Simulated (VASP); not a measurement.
# SrCl2 (P-1) in VASP: single point with PBE

Aim: the single point of SrCl2 with PBE.

All numbers are computed with VASP 6.6.1; they aren't measurements. Logs are shortened: lines on timing, memory, paths and dates and some standing lists are left out, and cuts for length are marked.

### Step 1. The cell of the first run

The typed cell holds 3 atoms: a = 4.522 Å, b = 5.047 Å, c = 5.182 Å, α = 54.01°, β = 51.65°, γ = 55.37°.

### Step 2. Single point, PBE

INCAR

```
SYSTEM = SrCl2
  PREC = Accurate
  ENCUT = 500
  EDIFF = 1E-6
  ISMEAR = 0
  SIGMA = 0.1
  LREAL = .False.
  LASPH = .True.
  NELM = 120
  ALGO = Normal
  ISIF = 2
  LWAVE = .False.
  LCHARG = .False.
  GGA = PE
  NBANDS = 19
  GGA_COMPAT = .False.
```

KPOINTS

```
Automatic mesh
0
Gamma
  4 4 4
  0 0 0
```

POSCAR

```
SrCl2
1.0
    0.5325497955      3.2953125975      3.0502374758
    3.7394878645      0.1994812321      3.3833060392
    3.7157347203      3.6046280167      0.2232343763
Sr Cl
1 2
Direct
    0.0000000000      0.0000000000      0.0000000000
    0.2500000000      0.2500000000      0.2500000000
    0.7500000000      0.7500000000      0.7500000000
```

Potentials or basis: VASP PAW PBE potentials, release 64 (Sr_sv, Cl).

The run is started by

```
> cat potpaw_PBE.64/Sr_sv/POTCAR potpaw_PBE.64/Cl/POTCAR > POTCAR
> mpirun -np 1 vasp_std > vasp.out
```

OUTCAR:

```text
SYSTEM = SrCl2
   PREC = Accurate
   ENCUT = 500
   EDIFF = 1E-6
   ISMEAR = 0
   LREAL = .False.
   LASPH = .True.
   NELM = 120
   ISIF = 2
   GGA = PE

 ion  position               nearest neighbor table
   1  0.000  0.000  0.000-   3 2.53   2 2.53   2 2.89   3 2.89   2 2.91   3 2.91   3 3.15   2 3.15

   2  0.250  0.250  0.250-   1 2.53   1 2.89   1 2.91   1 3.15
   3  0.750  0.750  0.750-   1 2.53   1 2.89   1 2.91   1 3.15

  LATTYP: Found a triclinic cell.
 ALAT       =     5.0468130544
 B/A-ratio  =     1.6631556285
 C/A-ratio  =     2.2032513293
 COS(alpha) =     0.0029127941
 COS(beta)  =     0.4194205139
 COS(gamma) =     0.8963868312

  Lattice vectors:

 A1 = (  -3.7394878645,  -0.1994812321,  -3.3833060392)
 A2 = (  -6.9464259335,   2.8963501333,  -3.7163746026)
 A3 = (   2.1180853338,  -6.2813097758,  -8.9274780511)

Analysis of symmetry for initial positions (statically):
=====================================================================
 Subroutine PRICEL returns:
 Original cell was already a primitive cell.

 Routine SETGRP: Setting up the symmetry group for a
 triclinic supercell.

 Subroutine GETGRP returns: Found  2 space group operations
 (whereof  2 operations were pure point group operations)
 out of a pool of  2 trial point group operations.

The static configuration has the point symmetry S_2 .

Analysis of symmetry for dynamics (positions and initial velocities):
=====================================================================
 Subroutine PRICEL returns:
 Original cell was already a primitive cell.

 Routine SETGRP: Setting up the symmetry group for a
 triclinic supercell.

 Subroutine GETGRP returns: Found  2 space group operations
 (whereof  2 operations were pure point group operations)
 out of a pool of  2 trial point group operations.

The dynamic configuration has the point symmetry S_2 .

 Subroutine INISYM returns: Found  2 space group operations
 (whereof  2 operations are pure point group operations),
 and found     1 'primitive' translations

----------------------------------------------------------------------------------------

                                     Primitive cell

  volume of cell :      71.0597

  direct lattice vectors                    reciprocal lattice vectors
     0.532549796  3.295312598  3.050237476    -0.170997498  0.165166580  0.179261181
     3.739487865  0.199481232  3.383306039     0.144376437 -0.157824926  0.145298466
     3.715734720  3.604628017  0.223234376     0.148334257  0.135161686 -0.171919527

  length of vectors
     4.521796442  5.046813054  5.181685173     0.297749415  0.258582496  0.264249989

  position of ions in fractional coordinates (direct lattice)
     0.000000000  0.000000000  0.000000000
     0.250000000  0.250000000  0.250000000
     0.750000000  0.750000000  0.750000000

  ion indices of the primitive-cell ions
   primitive index   ion index
                 1           1
                 2           2
                 3           3

----------------------------------------------------------------------------------------

 KPOINTS: Automatic mesh

Automatic generation of k-mesh.
 Grid dimensions read from file:
 generate k-points for:    4    4    4

 Generating k-lattice:

  Cartesian coordinates                     Fractional coordinates (reciprocal lattice)
    -0.042749374  0.041291645  0.044815295     0.250000000 -0.000000000 -0.000000000
     0.036094109 -0.039456232  0.036324617     0.000000000  0.250000000  0.000000000
     0.037083564  0.033790421 -0.042979882     0.000000000  0.000000000  0.250000000

  Length of vectors
     0.074437354  0.064645624  0.066062497

  Shift w.r.t. Gamma in fractional coordinates (k-lattice)
     0.000000000  0.000000000  0.000000000

 Subroutine IBZKPT returns following result:
 ===========================================

 Found     36 irreducible k-points:

 Following reciprocal coordinates:
            Coordinates               Weight
  0.000000  0.000000  0.000000      1.000000
  0.250000 -0.000000 -0.000000      2.000000
  0.500000 -0.000000 -0.000000      1.000000
  0.000000  0.250000  0.000000      2.000000
  0.250000  0.250000 -0.000000      2.000000
  0.500000  0.250000 -0.000000      2.000000
[... 16 lines left out ...]
 -0.000000 -0.250000  0.250000      2.000000
  0.250000 -0.250000  0.250000      2.000000
 [... further k-points ...]
   k-points           NKPTS =     36   k-points in BZ     NKDIM =     36   number of bands    NBANDS=     19
   number of dos      NEDOS =    301   number of ions     NIONS =      3
   total plane-waves  NPLWV =  57600
   dimension x,y,z NGX =    36 NGY =   40 NGZ =   40
   dimension x,y,z NGXF=    72 NGYF=   80 NGZF=   80
   ions per type =               1   2
   NGX,Y,Z   is equivalent  to a cutoff of  13.24, 13.18, 12.83 a.u.
   NGXF,Y,Z  is equivalent  to a cutoff of  26.47, 26.35, 25.67 a.u.
 SYSTEM =  SrCl2
   PREC   = accura    normal or accurate (medium, high low for compatibility)
   ISTART =      0    job   : 0-new  1-cont  2-samecut
   ICHARG =      2    charge: 1-file 2-atom 10-const
   ISPIN  =      1    spin polarized calculation?
   LNONCOLLINEAR =      F non collinear calculations
   LSORBIT =      F    spin-orbit coupling
   LASPH  =      T    aspherical Exc in radial PAW
   ENCUT  =  500.0 eV  36.75 Ry    6.06 a.u.   8.24  9.20  9.45*2*pi/ulx,y,z
   NELM   =    120;   NELMIN=  2; NELMDL= -5     # of ELM steps
   EDIFF  = 0.1E-05   stopping-criterion for ELM
   LREAL  =      F    real-space projection
   EDIFFG = 0.1E-04   stopping-criterion for IOM
   NSW    =      0    number of steps for IOM
   IBRION =     -1    ionic relax: 0-MD 1-quasi-New 2-CG
   NFREE  =      0    steps in history (QN), initial steepest desc. (CG)
   ISIF   =      2    stress and relaxation
   ISYM   =      2    0-nonsym 1-usesym 2-fastsym
   POTIM  = 0.5000    time-step for ionic-motion
   TEBEG  =    0.0;   TEEND  =   0.0 temperature during run
   PSTRESS=    0.0 pullay stress
   NELECT =      24.0000    total number of electrons
   NUPDOWN=      -1.0000    fix difference up-down
   EMIN   =  10.00;   EMAX   =-10.00  energy-range for DOS
   EFERMI =   0.00;   METHOD = LEGACY
   ISMEAR =     0;   SIGMA  =   0.10  broadening in eV -4-tet -1-fermi 0-gaus
   EFERMI_NEDOS =   21; number of points for ismear=-14 and -15
   IALGO  =     38    algorithm
   IMIX   =      4    mixing-type and parameters
     AMIX     =   0.40;   BMIX     =  1.00
     AMIX_MAG =   1.60;   BMIX_MAG =  1.00
  volume/ion in A,a.u.               =      23.69       159.84
  Fermi-wavevector in a.u.,A,eV,Ry     =   1.140086  2.154449 17.684789  1.299795
  Thomas-Fermi vector in A             =   2.276788
   LORBIT       =      0    0 simple, 1 ext, 2 COOP (PROOUT), +10 PAW based schemes
   GGA     = PE    functional components
   LHFCALC =     F    Hartree Fock is set to
   AEXX    =    0.0000 exact exchange contribution
   IVDW    =     0    specifies the selected vdW correction
   LEPSILON=     F    determine dielectric tensor
   LRPA    =     F    only Hartree local field effects (RPA)
 non-spin polarized calculation
 Gauss-broadening in eV      SIGMA  =   0.10
  energy-cutoff  :      500.00
  volume of cell :       71.06
 maximum number of plane-waves:      1814
 NGX is ok and might be reduce to    36

 number of electron      23.9999998 magnetization

 Free energy of the ion-electron system (eV)
  ---------------------------------------------------
  ext. energy  EPLUGINS =         0.00000000
  ---------------------------------------------------
  free energy    TOTEN  =       -11.64301169 eV

  energy without entropy =      -11.64301169  energy(sigma->0) =      -11.64301169

 E-fermi :   2.3606     XC(G=0):  -9.0622

 val. band max:        1.8849767538   @ k =   0.5000   0.5000  -0.0000
 cond. band min:       6.7612352374   @ k =   0.0000   0.5000   0.5000
 fundamental gap:      4.8762584837
 Fermi energy:         2.3606356494

 k-point     1 :       0.0000    0.0000    0.0000
  band No.  band energies     occupation
      1     -30.8629      2.00000
      2     -13.4772      2.00000
      3     -12.9427      2.00000
      4     -12.9220      2.00000
      5     -12.5118      2.00000
      6     -10.8154      2.00000
[... 11 lines left out ...]
     18      11.1346      0.00000
     19      11.2880      0.00000

 k-point     2 :       0.2500   -0.0000   -0.0000
  band No.  band energies     occupation
      1     -30.8524      2.00000
      2     -14.0360      2.00000
      3     -13.0076      2.00000
      4     -12.9652      2.00000
      5     -11.4671      2.00000
      6     -11.2900      2.00000
[... 11 lines left out ...]
     18      11.2280      0.00000
     19      11.5567      0.00000

 k-point     3 :       0.5000   -0.0000   -0.0000
  band No.  band energies     occupation
      1     -30.8418      2.00000
      2     -14.2724      2.00000
      3     -13.0099      2.00000
      4     -12.9974      2.00000
      5     -11.9678      2.00000
      6     -10.4927      2.00000
[... 11 lines left out ...]
     18      10.8740      0.00000
     19      12.8420      0.00000

 k-point     4 :       0.0000    0.2500    0.0000
  band No.  band energies     occupation
      1     -30.8576      2.00000
      2     -13.7943      2.00000
      3     -13.1340      2.00000
      4     -12.9380      2.00000
      5     -11.9609      2.00000
      6     -10.8740      2.00000
[... 407 lines left out ...]
     18      12.0783      0.00000
     19      12.7717      0.00000

 k-point    23 :      -0.0000   -0.2500    0.2500
  band No.  band energies     occupation
      1     -30.8507      2.00000
      2     -13.8338      2.00000
      3     -13.4817      2.00000
      4     -12.9636      2.00000
      5     -11.4961      2.00000
      6     -10.9546      2.00000
[... 11 lines left out ...]
     18      11.1073      0.00000
     19      12.4629      0.00000

 k-point    24 :       0.2500   -0.2500    0.2500
  band No.  band energies     occupation
      1     -30.8502      2.00000
      2     -14.1313      2.00000
      3     -13.0894      2.00000
      4     -13.0072      2.00000
      5     -11.7342      2.00000
      6     -10.7259      2.00000
[... 11 lines left out ...]
     18      11.2852      0.00000
     19      11.8032      0.00000

 [... further k-points ...]

------------------------ aborting loop because EDIFF is reached ----------------------------------------

  FORCE on cell =-STRESS in cart. coord.  units (eV):
  Direction    XX          YY          ZZ          XY          YZ          ZX
  --------------------------------------------------------------------------------------
  -------------------------------------------------------------------------------------
  Total        5.4794898      6.5278080      8.4944221     -3.8551880      2.8911861     -3.5576735
  in kB      123.5456383    147.1819878    191.5230847    -86.9226300     65.1873517    -80.2145923
  external PRESSURE =     154.0835703 kB  Pullay stress =       0.0000000 kB

 VOLUME and BASIS-vectors are now :
 -----------------------------------------------------------------------------
  energy-cutoff  :      500.00
  volume of cell :       71.06
      direct lattice vectors                 reciprocal lattice vectors
     0.532549796  3.295312598  3.050237476    -0.170997498  0.165166580  0.179261181
     3.739487865  0.199481232  3.383306039     0.144376437 -0.157824926  0.145298466
     3.715734720  3.604628017  0.223234376     0.148334257  0.135161686 -0.171919527

 POSITION                                       TOTAL-FORCE (eV/Angst)
 -----------------------------------------------------------------------------------
      0.00000      0.00000      0.00000        -0.000000      0.000000     -0.000000
      1.99694      1.77486      1.66419         1.057866     -1.457033     -1.339380
      5.99083      5.32457      4.99258        -1.057866      1.457033      1.339380
 -----------------------------------------------------------------------------------
    total drift:                                0.000000      0.000000      0.000000

  FREE ENERGIE OF THE ION-ELECTRON SYSTEM (eV)
  ---------------------------------------------------
  free  energy   TOTEN  =       -11.6430116862 eV

  energy  without entropy=      -11.6430116862  energy(sigma->0) =      -11.64301169
```

Run time: 95 s. Hardware: 1 thread of Intel Xeon 8259CL, shared host; peak memory 0.25 GiB.

Results:

- Free energy: -11.6430 eV
- Pressure: 15.4 GPa
- Largest force: 2.244 eV/Å
- Band gap on the k mesh: 4.88 eV (least direct gap 5.07 eV)

Forces in eV/Å, atoms in the order of the input:
```
Sr   0.000  0.000  0.000
Cl   1.058 -1.457 -1.339
Cl  -1.058  1.457  1.339
```

Stress tensor (GPa, compression positive):
```
12.35 -8.69 -8.02
-8.69 14.72  6.52
-8.02  6.52 19.15
```

Caveat: the k points lie up to 0.47 Å⁻¹ apart; forces of over 1 eV/Å act on the atoms, so gaps and moduli don't describe the material at rest.
